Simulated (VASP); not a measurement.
# C in VASP: single point with PBEsol+D3(BJ)

Aim: the single point of C with PBEsol+D3(BJ).

All numbers are computed with VASP 6.6.1; they aren't measurements. Logs are shortened: lines on timing, memory, paths and dates and some standing lists are left out, and cuts for length are marked.

### Step 1. The cell of the first run

The cell holds a slab with vacuum, 8 atoms: a = 4.917 Å, b = 4.917 Å, c = 21.325 Å, α = 90.00°, β = 90.00°, γ = 120.00°.

### Step 2. Single point, PBEsol+D3(BJ)

Contents of INCAR:

```
ALGO = Normal
DIPOL = 0.5 0.5 0.645
EDIFF = 1E-6
ENCUT = 520
GGA = PS
GGA_COMPAT = False
IDIPOL = 3
ISIF = 2
ISMEAR = 0
IVDW = 12
LASPH = True
LCHARG = False
LDIPOL = True
LREAL = False
LWAVE = False
NBANDS = 26
NELM = 120
NELMDL = -8
PREC = Accurate
SIGMA = 0.04
```

Contents of KPOINTS:

```
k-points
0
Gamma
  9 9 1
```

Contents of POSCAR:

```
C
1.0
    4.9171120114      0.0000000000      0.0000000000
   -2.4585560057      4.2583439151      0.0000000000
    0.0000000000      0.0000000000     21.3246568556
C
8
Direct
    0.0000000000      0.3333333333      0.6430339813
    0.0009077796      0.8337198856      0.6453025592
    0.4994787727      0.3324255538      0.6453025592
    0.4996134477      0.8338545606      0.6453025592
    0.1671878940      0.1662801144      0.6453025592
    0.1670532189      0.6675744462      0.6453025592
    0.6657588871      0.1661454394      0.6453025592
    0.6666666667      0.6666666667      0.6430339813
```

Potentials or basis: VASP PAW PBE potentials, release 64 (C).

Started as:

```
cat potpaw_PBE.64/C/POTCAR > POTCAR
mpirun -np 1 vasp_std > vasp.out
```

OUTCAR:

```text
EDIFF = 1E-6
   ENCUT = 520
   GGA = PS
   ISIF = 2
   ISMEAR = 0
   IVDW = 12
   LASPH = True
   LREAL = False
   NELM = 120
   NELMDL = -8
   PREC = Accurate
 IVDW          = 12

 ion  position               nearest neighbor table
   1  0.000  0.333  0.643-   6 1.42   7 1.42   5 1.42
   2  0.001  0.834  0.645-   6 1.42   5 1.42   8 1.42
   3  0.499  0.332  0.645-   5 1.42   7 1.42   8 1.42
   4  0.500  0.834  0.645-   7 1.42   6 1.42   8 1.42
   5  0.167  0.166  0.645-   3 1.42   2 1.42   1 1.42
   6  0.167  0.668  0.645-   2 1.42   4 1.42   1 1.42
   7  0.666  0.166  0.645-   4 1.42   3 1.42   1 1.42
   8  0.667  0.667  0.643-   3 1.42   4 1.42   2 1.42

  LATTYP: Found a hexagonal cell.
 ALAT       =     4.9171120114
 C/A-ratio  =     4.3368255200

  Lattice vectors:

 A1 = (   4.9171120114,   0.0000000000,   0.0000000000)
 A2 = (  -2.4585560057,   4.2583439151,   0.0000000000)
 A3 = (   0.0000000000,   0.0000000000,  21.3246568556)

Analysis of symmetry for initial positions (statically):
=====================================================================
 Subroutine PRICEL returns:
 Original cell was already a primitive cell.

 Routine SETGRP: Setting up the symmetry group for a
 hexagonal supercell.

 Subroutine GETGRP returns: Found  6 space group operations
 (whereof  2 operations were pure point group operations)
 out of a pool of 24 trial point group operations.

The static configuration has the point symmetry C_1h.
 The point group associated with its full space group is C_3v.

Analysis of symmetry for dynamics (positions and initial velocities):
=====================================================================
 Subroutine PRICEL returns:
 Original cell was already a primitive cell.

 Routine SETGRP: Setting up the symmetry group for a
 hexagonal supercell.

 Subroutine GETGRP returns: Found  6 space group operations
 (whereof  2 operations were pure point group operations)
 out of a pool of 24 trial point group operations.

The dynamic configuration has the point symmetry C_1h.
 The point group associated with its full space group is C_3v.

 Subroutine INISYM returns: Found  6 space group operations
 (whereof  2 operations are pure point group operations),
 and found     1 'primitive' translations

----------------------------------------------------------------------------------------

                                     Primitive cell
[... 102 lines left out ...]
   NUPDOWN=      -1.0000    fix difference up-down
   EMIN   =  10.00;   EMAX   =-10.00  energy-range for DOS
   EFERMI =   0.00;   METHOD = LEGACY
   ISMEAR =     0;   SIGMA  =   0.04  broadening in eV -4-tet -1-fermi 0-gaus
   EFERMI_NEDOS =   21; number of points for ismear=-14 and -15
   IALGO  =     38    algorithm
   IMIX   =      4    mixing-type and parameters
     AMIX     =   0.40;   BMIX     =  1.00
     AMIX_MAG =   1.60;   BMIX_MAG =  1.00
  volume/ion in A,a.u.               =      55.81       376.65
  Fermi-wavevector in a.u.,A,eV,Ry     =   0.680008  1.285028  6.291477  0.462411
  Thomas-Fermi vector in A             =   1.758372
   LORBIT       =      0    0 simple, 1 ext, 2 COOP (PROOUT), +10 PAW based schemes
   GGA     = PS    functional components
   LHFCALC =     F    Hartree Fock is set to
   AEXX    =    0.0000 exact exchange contribution
   IVDW    =    12    specifies the selected vdW correction
   LEPSILON=     F    determine dielectric tensor
   LRPA    =     F    only Hartree local field effects (RPA)
 non-spin polarized calculation
 Gauss-broadening in eV      SIGMA  =   0.04
  energy-cutoff  :      520.00
  volume of cell :      446.51
 maximum number of plane-waves:     12064
 NGX is ok and might be reduce to    40

 dipolmoment           0.000000      0.000000      0.000022 electrons x Angstroem

 number of electron      32.0000000 magnetization

 dipolmoment           0.000000      0.000000     -0.000079 electrons x Angstroem

 Free energy of the ion-electron system (eV)
  ---------------------------------------------------
  ext. energy  EPLUGINS =         0.00000000
  ---------------------------------------------------
  free energy    TOTEN  =       -77.09383664 eV

  energy without entropy =      -77.09272219  energy(sigma->0) =      -77.09327942

 E-fermi :  -2.8888     XC(G=0):  -2.0399

 val. band max:       -2.8887782338   @ k =   0.3333   0.3333   0.0000
 cond. band min:      -2.8887781805   @ k =   0.3333   0.3333   0.0000
 fundamental gap:      0.0000000534
 Fermi energy:        -2.8887782071

 k-point     1 :       0.0000    0.0000    0.0000
  band No.  band energies     occupation
      1     -22.4412      2.00000
      2     -17.1533      2.00000
      3     -17.1533      2.00000
      4     -17.0631      2.00000
      5     -16.2158      2.00000
      6     -16.1589      2.00000
[... 337 lines left out ...]
     25       3.9975      0.00000
     26       3.9975      0.00000

------------------------ aborting loop because EDIFF is reached ----------------------------------------

 vacuum level on the upper side and lower side of the slab       (xc-potential included)        -0.174        -0.173

 Edisp (eV)   -0.39303

 E8    (eV) :    -0.2022

  FORCE on cell =-STRESS in cart. coord.  units (eV):
  Direction    XX          YY          ZZ          XY          YZ          ZX
  --------------------------------------------------------------------------------------
  -------------------------------------------------------------------------------------
  Total       0.39623     0.39623    -0.10473     0.00000     0.00000    -0.00000
  in kB       1.42176     1.42176    -0.37578     0.00000     0.00000    -0.00000
  external pressure =        0.82 kB  Pullay stress =        0.00 kB

 VOLUME and BASIS-vectors are now :
 -----------------------------------------------------------------------------
  energy-cutoff  :      520.00
  volume of cell :      446.51
      direct lattice vectors                 reciprocal lattice vectors
     4.917112011  0.000000000  0.000000000     0.203371409  0.117416538  0.000000000
    -2.458556006  4.258343915  0.000000000     0.000000000  0.234833076  0.000000000
     0.000000000  0.000000000 21.324656856     0.000000000  0.000000000  0.046894072

 POSITION                                       TOTAL-FORCE (eV/Angst)
 -----------------------------------------------------------------------------------
     -0.81952      1.41945     13.71248         0.000000      0.000000      0.639990
     -2.04528      3.55027     13.76086        -0.303601     -0.140401     -0.213330
      1.63871      1.41558     13.76086         0.030210      0.333127     -0.213330
      0.40658      3.55084     13.76086         0.273391     -0.192726     -0.213330
      0.41327      0.70808     13.76086        -0.303601      0.140401     -0.213330
     -0.81985      2.84276     13.76086         0.030210     -0.333127     -0.213330
      2.86513      0.70750     13.76086         0.273391      0.192726     -0.213330
      1.63904      2.83890     13.71248         0.000000      0.000000      0.639990
 -----------------------------------------------------------------------------------
    total drift:                                0.000062      0.000009      0.000016

  FREE ENERGIE OF THE ION-ELECTRON SYSTEM (eV)
  ---------------------------------------------------
  free  energy   TOTEN  =       -77.4868680831 eV

  energy  without entropy=      -77.4857536346  energy(sigma->0) =      -77.48631086

 vacuum level on the upper side and lower side of the slab         1.280         1.280
```

Wall time 6.3 min (1 thread of Intel Xeon 8481C, shared host); peak memory 0.59 GiB.

What came out:

```yaml
Free_energy: -77.4869 eV
Largest_force: 0.640 eV/Å
Band_gap_on_the_k_mesh: zero (filled and empty bands touch)
Dispersion_energy_per_atom: -0.049 eV
```

Forces in eV/Å, atoms in the order of the input:
```
C    0.000  0.000  0.640
C   -0.304 -0.140 -0.213
C    0.030  0.333 -0.213
C    0.273 -0.193 -0.213
C   -0.304  0.140 -0.213
C    0.030 -0.333 -0.213
C    0.273  0.193 -0.213
C    0.000  0.000  0.640
```

Caveat: the PAW data sets were made with another functional, which shifts forces and pressure a little.
